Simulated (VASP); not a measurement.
PbS, 4 atoms in the cell. The structure is hexagonal, space group P6_3/mmc (No. 194). Conventional cell: a = 4.997 Å, b = 4.997 Å, c = 5.997 Å, α = 90.00°, β = 90.00°, γ = 120.00°. Pb (site symmetry -6m2) has 5 S at 2.89 to 3.00 Å within 3.8 Å. Within 3.8 Å of S (site symmetry -6m2) lie 5 Pb at 2.89 to 3.00 Å. 

```yaml
Program: VASP 6.6.1
Task: single point
Functional: r2SCAN
Potentials_or_basis: VASP PAW PBE potentials, release 64 (Pb_d, S)
Cutoff: 550 eV
k_mesh: 6 × 6 × 2
Occupations: gaussian, width 0.01 eV
Spin: no spin polarisation
Dipole_correction: no
Further_INCAR_settings: ALGO = Normal; EDIFF = 1e-06; NBANDS = 28
```

Potentials or basis: VASP PAW PBE potentials, release 64 (Pb_d, S).

Launch:

```bash
$ cat potpaw_PBE.64/Pb_d/POTCAR potpaw_PBE.64/S/POTCAR > POTCAR
$ cp INCAR.step1 INCAR
$ mpirun -np 1 vasp_std > vasp.out
$ cp INCAR.step2 INCAR
$ mpirun -np 1 vasp_std > vasp.out
```

Hardware: 1 thread of Intel Xeon 6975P-C, with other jobs on the host.

Task: How long does it take, and how much memory?

Result: It took 5.1 min on 1 thread of Intel Xeon 6975P-C, on a shared host, peak memory 0.31 GiB. Counts: k points 14.
